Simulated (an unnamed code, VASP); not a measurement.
# One calculation of WSe2, two programs

```
W Se
1.0
     3.24379    0.00000    0.00000
    -1.62190    2.80921    0.00000
     0.00000    0.00000   24.45672
W Se
1 2
Direct
  0.00000 0.00000 0.25511
  0.33333 0.66667 0.32622
  0.66667 0.33333 0.18400
```

Alike in both runs: task single point; functional PBE; dispersion D3(BJ); k mesh 12 × 12 × 1; occupations gaussian, width 0.1 eV; no spin polarisation.

```csv
,VASP,unnamed code
version,VASP 6.6.1,unnamed code
potentials or method,"VASP PAW PBE potentials, release 64 (W_sv, Se)","scalar-relativistic, plane waves, PAW"
plane-wave cutoff (eV),400,420
valence electrons in the cell,26,46
```

```tsv
	VASP	unnamed code	unnamed code less VASP
gap on the k mesh at the Fermi level (eV)	none	none	-
rms of the force components (eV/Å)	0.022	0.002	-0.0192
```

Atom by atom the forces differ by 0.019 eV/Å (rms over components). A gap of «none» marks a metal or a gap that the smearing closes. VASP's potentials hold 26 valence electrons a cell and the unnamed code's 46, so a difference there can come from the potentials and not from the codes.

Spin-orbit coupling is off throughout.

Cost of the runs:

- unnamed code: 14 s of wall time on 1 thread of an Arm Neoverse N1, started by `dft run input.yaml --threads 1 --pin off --max-ram 3072MiB --backend cpu --events-out ev --progress --plain --runs-dir out`.

Each time is that of a single run on a shared host, so it is rough. A time includes anything else that the run computed. The unnamed code was a development build.
